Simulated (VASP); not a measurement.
A run of VASP 6.6.1:

Contents of INCAR:

```
SYSTEM = Pd
PREC = Accurate ; ENCUT = 500
EDIFF = 1E-7 ; ISMEAR = 0
SIGMA = 0.1 ; LREAL = .FALSE.
LASPH = .TRUE. ; NELM = 120
ALGO = Normal ; ISIF = 3
LWAVE = .FALSE. ; LCHARG = .FALSE.
GGA = PS ; IBRION = 2
NSW = 100 ; EDIFFG = -0.005
GGA_COMPAT = .FALSE. ; NELMIN = 4
```

Contents of KPOINTS:

```
Automatic mesh
0
G
  18 18 18
  0 0 0
```

Contents of POSCAR:

```
Pd
1.0
    0.0000000000      1.9460218393      1.9460218393
    1.9460218393      0.0000000000      1.9460218393
    1.9460218393      1.9460218393      0.0000000000
Pd
1
Direct
    0.0000000000      0.0000000000      0.0000000000
```

Potentials or basis: VASP PAW PBE potentials, release 64 (Pd).

Run with:

```console
$ cat potpaw_PBE.64/Pd/POTCAR > POTCAR
$ mpirun -np 1 vasp_std > vasp.out
```

Hardware: 1 thread of Intel Xeon 8481C, on a shared host.

Question: How long does it take, and how much memory?

Answer: It took 29 s on 1 thread of Intel Xeon 8481C, on a shared host, peak memory 0.15 GiB. Counts: scf iterations 26, k points 195, ion steps 3.
